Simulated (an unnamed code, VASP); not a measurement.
**C in VASP and in the unnamed code**

```xyz
2
Lattice="0.0000 2.1896 3.4862 1.2648 0.0000 3.4862 1.2648 2.1896 0.0000" Properties=species:S:1:pos:R:3 pbc="T T T"
C     1.2648    0.7300    3.4862
C     1.2648    3.6492    3.4862
```

Alike in both runs: task single point; functional PBE; dispersion D3(BJ); k mesh 16 × 16 × 16; occupations gaussian, width 0.03 eV; no spin polarisation.

```csv
,VASP,unnamed code
version,VASP 6.6.1,unnamed code
potentials or method,"VASP PAW PBE potentials, release 64 (C)","scalar-relativistic, plane waves, PAW"
plane-wave cutoff (eV),520,520
valence electrons in the cell,8,8
```

|  | VASP | unnamed code | unnamed code less VASP |
| --- | --- | --- | --- |
| gap on the k mesh at the Fermi level (eV) | 0.29 | 0.29 | +0.001 |
| least direct gap on the mesh (eV) | 0.34 | 0.34 | +0.001 |
| pressure (GPa) | -18.8 | -19.1 | -0.37 |
| traceless stress, the component that is largest in VASP (GPa) | 18.28 | 18.72 | +0.446 |
| rms of the force components (eV/Å) | 0.012 | 0.012 | 0.0000 |

Atom by atom the forces differ by 0.000 eV/Å (rms over components).

Time and hardware:

- unnamed code: 3.1 s of wall time on 1 thread of an AMD EPYC 9R45 (Zen 5), started by `dft run input.yaml --threads 1 --pin off --max-ram 2048MiB --backend cpu --events-out ev --progress --plain --runs-dir out`.

Each run was timed once on a host shared with other jobs, which can slow it. A run may also have computed things that aren't shown. The unnamed code was a development build.
